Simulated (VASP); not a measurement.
# PbS (Fm-3m) in VASP: notebook

The runs below take PbS through single point, with PBE.

Program: VASP 6.6.1. These are calculated values, not measurements. Logs are shortened: lines on timing, memory, paths and dates and some standing lists are left out, and cuts for length are marked.

## (1) The cell of the first run

The structure is cubic, space group Fm-3m (No. 225). Conventional cell: a = 6.009 Å, b = 6.009 Å, c = 6.009 Å, α = 90.00°, β = 90.00°, γ = 90.00°. Within 4.0 Å of Pb (site symmetry m-3m) lie 6 S at 3.00 Å. Within 4.0 Å of S (site symmetry m-3m) lie 6 Pb at 3.00 Å.

## (2) Single point, PBE

INCAR

```
PREC = Accurate
ENCUT = 500
EDIFF = 1E-6
ISMEAR = 0
SIGMA = 0.1
LREAL = False
LASPH = True
NELM = 120
ALGO = Normal
ISIF = 2
LWAVE = False
LCHARG = False
GGA = PE
NBANDS = 28
GGA_COMPAT = False
```

KPOINTS

```
regular mesh
0
Gamma
  4 4 4
```

POSCAR

```
PbS
1.0
    4.2489155439      0.0000000000      0.0000000000
    0.0000000000      4.2489155439      0.0000000000
    0.0000000000      0.0000000000      6.0088740516
Pb S
2 2
Direct
    0.0000000000      0.0000000000      0.0000000000
    0.5000000000      0.5000000000      0.5000000000
    0.5000000000      0.5000000000      0.0000000000
    0.0000000000      0.0000000000      0.5000000000
```

Potentials or basis: VASP PAW PBE potentials, release 64 (Pb_d, S).

Command:

```
cat potpaw_PBE.64/Pb_d/POTCAR potpaw_PBE.64/S/POTCAR > POTCAR
mpirun -np 1 vasp_std > vasp.out
```

OUTCAR:

```text
PREC = Accurate
   ENCUT = 500
   EDIFF = 1E-6
   ISMEAR = 0
   LREAL = False
   LASPH = True
   NELM = 120
   ISIF = 2
   GGA = PE

 ion  position               nearest neighbor table
   1  0.000  0.000  0.000-   3 3.00   3 3.00   3 3.00   3 3.00   4 3.00   4 3.00
   2  0.500  0.500  0.500-   4 3.00   4 3.00   4 3.00   4 3.00   3 3.00   3 3.00
   3  0.500  0.500  0.000-   1 3.00   1 3.00   1 3.00   1 3.00   2 3.00   2 3.00
   4  0.000  0.000  0.500-   2 3.00   2 3.00   2 3.00   2 3.00   1 3.00   1 3.00

  LATTYP: Found a simple tetragonal cell.
 ALAT       =     4.2489155439
 C/A-ratio  =     1.4142135774

  Lattice vectors:

 A1 = (   4.2489155439,   0.0000000000,   0.0000000000)
 A2 = (   0.0000000000,   4.2489155439,   0.0000000000)
 A3 = (   0.0000000000,   0.0000000000,   6.0088740516)

Analysis of symmetry for initial positions (statically):
=====================================================================
 Subroutine PRICEL returns following result:

  LATTYP: Found a face centered cubic cell.
 ALAT       =     6.0088740196

  Lattice vectors:

 A1 = (  -2.1244577720,  -2.1244577720,  -3.0044370258)
 A2 = (   2.1244577719,  -2.1244577719,  -3.0044370258)
 A3 = (   0.0000000000,  -4.2489155439,  -0.0000000000)

   2 primitive cells build up your supercell.

 Routine SETGRP: Setting up the symmetry group for a
 simple tetragonal supercell.

 Subroutine GETGRP returns: Found 16 space group operations
 (whereof 16 operations were pure point group operations)
 out of a pool of 16 trial point group operations.

The static configuration has the point symmetry D_4h.

Analysis of symmetry for dynamics (positions and initial velocities):
=====================================================================
 Subroutine PRICEL returns following result:

  LATTYP: Found a face centered cubic cell.
 ALAT       =     6.0088740196

  Lattice vectors:

 A1 = (  -2.1244577720,  -2.1244577720,  -3.0044370258)
 A2 = (   2.1244577719,  -2.1244577719,  -3.0044370258)
 A3 = (   0.0000000000,  -4.2489155439,  -0.0000000000)

   2 primitive cells build up your supercell.

 Routine SETGRP: Setting up the symmetry group for a
 simple tetragonal supercell.

 Subroutine GETGRP returns: Found 16 space group operations
 (whereof 16 operations were pure point group operations)
 out of a pool of 16 trial point group operations.

The dynamic configuration has the point symmetry D_4h.

 Subroutine INISYM returns: Found 16 space group operations
 (whereof 16 operations are pure point group operations),
 and found     2 'primitive' translations

----------------------------------------------------------------------------------------

                                     Primitive cell

  volume of cell :      54.2400

  direct lattice vectors                    reciprocal lattice vectors
    -2.124457772 -2.124457772 -3.004437026    -0.235354172  0.000000000 -0.166420529
     2.124457772 -2.124457772 -3.004437026     0.235354172  0.000000000 -0.166420529
     0.000000000 -4.248915544 -0.000000000     0.000000000 -0.235354172  0.166420529

  length of vectors
     4.248915567  4.248915567  4.248915544     0.288248814  0.288248814  0.288248814

  position of ions in fractional coordinates (direct lattice)
     0.000000000  0.000000000  0.000000000
     0.500000000  0.500000000  0.500000000

  ion indices of the primitive-cell ions
   primitive index   ion index
                 1           1
                 2           4

----------------------------------------------------------------------------------------

 KPOINTS: regular mesh

Automatic generation of k-mesh.
 Grid dimensions read from file:
 generate k-points for:    4    4    4

 Generating k-lattice:

  Cartesian coordinates                     Fractional coordinates (reciprocal lattice)
     0.058838543  0.000000000  0.000000000     0.250000000  0.000000000  0.000000000
     0.000000000  0.058838543  0.000000000     0.000000000  0.250000000  0.000000000
     0.000000000  0.000000000  0.041605132     0.000000000  0.000000000  0.250000000

  Length of vectors
     0.058838543  0.058838543  0.041605132

  Shift w.r.t. Gamma in fractional coordinates (k-lattice)
     0.000000000  0.000000000  0.000000000

 Subroutine IBZKPT returns following result:
 ===========================================

 Found     18 irreducible k-points:

 Following reciprocal coordinates:
            Coordinates               Weight
  0.000000  0.000000  0.000000      1.000000
  0.250000  0.000000  0.000000      4.000000
  0.500000  0.000000  0.000000      2.000000
  0.250000  0.250000  0.000000      4.000000
  0.500000  0.250000  0.000000      4.000000
  0.500000  0.500000  0.000000      1.000000
[... 10 lines left out ...]
  0.500000  0.250000  0.500000      4.000000
  0.500000  0.500000  0.500000      1.000000
   k-points           NKPTS =     18   k-points in BZ     NKDIM =     18   number of bands    NBANDS=     28
   number of dos      NEDOS =    301   number of ions     NIONS =      4
   total plane-waves  NPLWV =  49152
   dimension x,y,z NGX =    32 NGY =   32 NGZ =   48
   dimension x,y,z NGXF=    64 NGYF=   64 NGZF=   96
   ions per type =               2   2
   NGX,Y,Z   is equivalent  to a cutoff of  12.52, 12.52, 13.28 a.u.
   NGXF,Y,Z  is equivalent  to a cutoff of  25.04, 25.04, 26.56 a.u.
 SYSTEM =  unknown system
   PREC   = accura    normal or accurate (medium, high low for compatibility)
   ISTART =      0    job   : 0-new  1-cont  2-samecut
   ICHARG =      2    charge: 1-file 2-atom 10-const
   ISPIN  =      1    spin polarized calculation?
   LNONCOLLINEAR =      F non collinear calculations
   LSORBIT =      F    spin-orbit coupling
   LASPH  =      T    aspherical Exc in radial PAW
   ENCUT  =  500.0 eV  36.75 Ry    6.06 a.u.   7.75  7.75 10.96*2*pi/ulx,y,z
   NELM   =    120;   NELMIN=  2; NELMDL= -5     # of ELM steps
   EDIFF  = 0.1E-05   stopping-criterion for ELM
   LREAL  =      F    real-space projection
   EDIFFG = 0.1E-04   stopping-criterion for IOM
   NSW    =      0    number of steps for IOM
   IBRION =     -1    ionic relax: 0-MD 1-quasi-New 2-CG
   NFREE  =      0    steps in history (QN), initial steepest desc. (CG)
   ISIF   =      2    stress and relaxation
   ISYM   =      2    0-nonsym 1-usesym 2-fastsym
   POTIM  = 0.5000    time-step for ionic-motion
   TEBEG  =    0.0;   TEEND  =   0.0 temperature during run
   PSTRESS=    0.0 pullay stress
   NELECT =      40.0000    total number of electrons
   NUPDOWN=      -1.0000    fix difference up-down
   EMIN   =  10.00;   EMAX   =-10.00  energy-range for DOS
   EFERMI =   0.00;   METHOD = LEGACY
   ISMEAR =     0;   SIGMA  =   0.10  broadening in eV -4-tet -1-fermi 0-gaus
   EFERMI_NEDOS =   21; number of points for ismear=-14 and -15
   IALGO  =     38    algorithm
   IMIX   =      4    mixing-type and parameters
     AMIX     =   0.40;   BMIX     =  1.00
     AMIX_MAG =   1.60;   BMIX_MAG =  1.00
  volume/ion in A,a.u.               =      27.12       183.01
  Fermi-wavevector in a.u.,A,eV,Ry     =   1.173938  2.218421 18.750594  1.378130
  Thomas-Fermi vector in A             =   2.310343
   LORBIT       =      0    0 simple, 1 ext, 2 COOP (PROOUT), +10 PAW based schemes
   GGA     = PE    functional components
   LHFCALC =     F    Hartree Fock is set to
   AEXX    =    0.0000 exact exchange contribution
   IVDW    =     0    specifies the selected vdW correction
   LEPSILON=     F    determine dielectric tensor
   LRPA    =     F    only Hartree local field effects (RPA)
 non-spin polarized calculation
 Gauss-broadening in eV      SIGMA  =   0.10
  energy-cutoff  :      500.00
  volume of cell :      108.48
 maximum number of plane-waves:      2773
 NGX is ok and might be reduce to    32

 number of electron      40.0000011 magnetization

 Free energy of the ion-electron system (eV)
  ---------------------------------------------------
  ext. energy  EPLUGINS =         0.00000000
  ---------------------------------------------------
  free energy    TOTEN  =       -17.50890033 eV

  energy without entropy =      -17.50888583  energy(sigma->0) =      -17.50889308

 E-fermi :   5.5323     XC(G=0):  -9.5002

 val. band max:        5.2835254213   @ k =   0.5000   0.0000   0.5000
 cond. band min:       5.7810052035   @ k =   0.5000   0.0000   0.5000
 fundamental gap:      0.4974797822
 Fermi energy:         5.5322652872

 k-point     1 :       0.0000    0.0000    0.0000
  band No.  band energies     occupation
      1     -11.5530      2.00000
      2     -11.4661      2.00000
      3     -11.4451      2.00000
      4     -11.4451      2.00000
      5     -11.4447      2.00000
      6     -11.4278      2.00000
[... 20 lines left out ...]
     27      10.8577      0.00000
     28      12.1494      0.00000

 k-point     2 :       0.2500    0.0000    0.0000
  band No.  band energies     occupation
      1     -11.5204      2.00000
      2     -11.4468      2.00000
      3     -11.4441      2.00000
      4     -11.4415      2.00000
      5     -11.4368      2.00000
      6     -11.4364      2.00000
[... 20 lines left out ...]
     27      11.5728      0.00000
     28      12.3979      0.00000

 k-point     3 :       0.5000    0.0000    0.0000
  band No.  band energies     occupation
      1     -11.4680      2.00000
      2     -11.4680      2.00000
      3     -11.4408      2.00000
      4     -11.4408      2.00000
      5     -11.4324      2.00000
      6     -11.4324      2.00000
[... 20 lines left out ...]
     27      13.6994      0.00000
     28      13.6994      0.00000

 k-point     4 :       0.2500    0.2500    0.0000
  band No.  band energies     occupation
      1     -11.5165      2.00000
      2     -11.4748      2.00000
      3     -11.4558      2.00000
      4     -11.4306      2.00000
      5     -11.4302      2.00000
      6     -11.4257      2.00000
[... 392 lines left out ...]
     27      13.6986      0.00000
     28      13.6986      0.00000

 k-point    17 :       0.5000    0.2500    0.5000
  band No.  band energies     occupation
      1     -11.4840      2.00000
      2     -11.4840      2.00000
      3     -11.4433      2.00000
      4     -11.4433      2.00000
      5     -11.4299      2.00000
      6     -11.4299      2.00000
[... 20 lines left out ...]
     27      13.3389      0.00000
     28      13.3389      0.00000

 k-point    18 :       0.5000    0.5000    0.5000
  band No.  band energies     occupation
      1     -11.5162      2.00000
      2     -11.5162      2.00000
      3     -11.4306      2.00000
      4     -11.4306      2.00000
      5     -11.4306      2.00000
      6     -11.4306      2.00000
[... 20 lines left out ...]
     27      13.4263      0.00000
     28      13.4263      0.00000

------------------------ aborting loop because EDIFF is reached ----------------------------------------

  FORCE on cell =-STRESS in cart. coord.  units (eV):
  Direction    XX          YY          ZZ          XY          YZ          ZX
  --------------------------------------------------------------------------------------
  -------------------------------------------------------------------------------------
  Total        0.0432262      0.0432262      0.0079141      0.0000000      0.0000000      0.0000000
  in kB        0.6384223      0.6384223      0.1168858      0.0000000      0.0000000      0.0000000
  external PRESSURE =       0.4645768 kB  Pullay stress =       0.0000000 kB

 VOLUME and BASIS-vectors are now :
 -----------------------------------------------------------------------------
  energy-cutoff  :      500.00
  volume of cell :      108.48
      direct lattice vectors                 reciprocal lattice vectors
     4.248915544  0.000000000  0.000000000     0.235354172  0.000000000  0.000000000
     0.000000000  4.248915544  0.000000000     0.000000000  0.235354172  0.000000000
     0.000000000  0.000000000  6.008874052     0.000000000  0.000000000  0.166420529

 POSITION                                       TOTAL-FORCE (eV/Angst)
 -----------------------------------------------------------------------------------
      0.00000      0.00000      0.00000        -0.000000     -0.000000     -0.000000
      2.12446      2.12446      3.00444         0.000000      0.000000     -0.000000
      2.12446      2.12446      0.00000        -0.000000     -0.000000      0.000000
      0.00000      0.00000      3.00444        -0.000000      0.000000      0.000000
 -----------------------------------------------------------------------------------
    total drift:                                0.000000      0.000000     -0.000000

  FREE ENERGIE OF THE ION-ELECTRON SYSTEM (eV)
  ---------------------------------------------------
  free  energy   TOTEN  =       -17.5089003293 eV

  energy  without entropy=      -17.5088858319  energy(sigma->0) =      -17.50889308
```

Wall time 42 s (1 thread of Intel Xeon 8481C, shared host); peak memory 0.23 GiB.

What came out:

- Free energy: -17.5089 eV
- Pressure: 0.0 GPa
- Band gap on the k mesh: 0.50 eV

Caveat: spin-orbit coupling is left out, which moves the levels of the heavy elements. A k mesh can miss the band edges.

## (3) Single point, PBE

INCAR

```
SYSTEM = PbS
  ALGO = Normal
  EDIFF = 1E-6
  ENCUT = 500
  GGA = PE
  GGA_COMPAT = .False.
  ISIF = 2
  ISMEAR = 0
  LASPH = .True.
  LCHARG = .False.
  LREAL = .False.
  LWAVE = .False.
  NBANDS = 28
  NELM = 120
  PREC = Accurate
  SIGMA = 0.02
```

KPOINTS

```
k-points
0
Gamma
  8 8 6
  0 0 0
```

POSCAR is that of step 2.

Potentials or basis: VASP PAW PBE potentials, release 64 (Pb_d, S).

Command:

```
cat potpaw_PBE.64/Pb_d/POTCAR potpaw_PBE.64/S/POTCAR > POTCAR
mpirun -np 1 vasp_std > vasp.out
```

Run time: 94 s. Hardware: 1 thread of Intel Xeon 8481C, shared host; peak memory 0.3 GiB.

The run converged. Its results:

| Quantity | Value |
| --- | --- |
| Free energy | -17.5388 eV |
| Pressure | -0.1 GPa |
| Band gap on the k mesh | 0.50 eV |

Levels at points of the mesh, in eV from the valence-band top:
```
           k point  band 18  band 19  band 20  band 21  band 22  band 23
(0.00, 0.00, 0.00)    -1.94    -1.94    -1.94     4.07     5.13     5.13
(0.50, 0.00, 0.00)    -1.69    -0.72    -0.72     1.51     1.51     2.52
(0.50, 0.50, 0.00)    -3.15    -3.15    -3.15     4.07     4.07     5.48
(0.00, 0.00, 0.50)    -2.57    -1.57    -1.57     2.47     2.47     4.89
(0.50, 0.00, 0.50)    -1.58     0.00     0.00     0.50     0.50     2.08
(0.50, 0.50, 0.50)    -4.09    -0.91    -0.91     2.25     2.25     4.69
```

Caveat: spin-orbit coupling is left out, which moves the levels of the heavy elements.
